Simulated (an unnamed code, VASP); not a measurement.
## Two plane-wave programs on Mg3TiN3

```xyz
7
Lattice="6.6857 0.0000 0.0000 -3.3428 5.7900 0.0000 0.0000 0.0000 3.7825" Properties=species:S:1:pos:R:3 pbc="T T T"
Mg    3.3428    0.0000    0.0000
Mg   -1.6714    2.8950    0.0000
Mg    1.6714    2.8950    0.0000
Ti    0.0000    0.0000    0.0000
N     0.0000    3.8600    0.0000
N     3.3428    1.9300    0.0000
N     0.0000    0.0000    1.8912
```

Alike in both runs: functional PBE; k mesh 3 × 3 × 3; occupations gaussian, width 0.15 eV; collinear spin.

The unnamed code relaxed the structure, and its values are those at the end. VASP's run is a single point on that final structure, the one shown.

|  | VASP | unnamed code |
| --- | --- | --- |
| version | VASP 6.6.1 | unnamed code |
| potentials or method | VASP PAW PBE potentials, release 64 (Mg, Ti_sv, N) | scalar-relativistic, plane waves, PAW |
| plane-wave cutoff (eV) | 600 | 420 |
| valence electrons in the cell | 33 | 57 |

The unnamed code gave:

- gap on the k mesh at the Fermi level (eV): none
- pressure (GPa): 0.0
- net moment per atom (μB): 0.11
- size of the moment on the site where the two differ most (μB): 0.49

What did VASP give for the same quantities?

gap on the k mesh at the Fermi level (eV): none; pressure (GPa): 0.0; net moment per atom (μB): 0.22; size of the moment on the site where the two differ most (μB): 0.72.

The net moments are unlike, so the other rows may belong to different states. Site moments also hang on the region over which each program counts them. A gap of «none» marks a metal or a gap that the smearing closes. VASP's potentials hold 33 valence electrons a cell and the unnamed code's 57, so a difference there can come from the potentials and not from the codes.

The k mesh is coarse, so the values compare programs but aren't converged.

Cost of the runs:

- unnamed code: 66 s of wall time on 1 thread of an Intel Xeon at 2.7 GHz, started by `dft run input.yaml --threads 1 --pin off --max-ram 2560MiB --backend cpu --events-out ev --progress --plain --runs-dir out`.

Each run was timed once on a shared host, so it is rough. The unnamed code's time covers its whole relaxation, of 13 steps. The unnamed code was a development build.
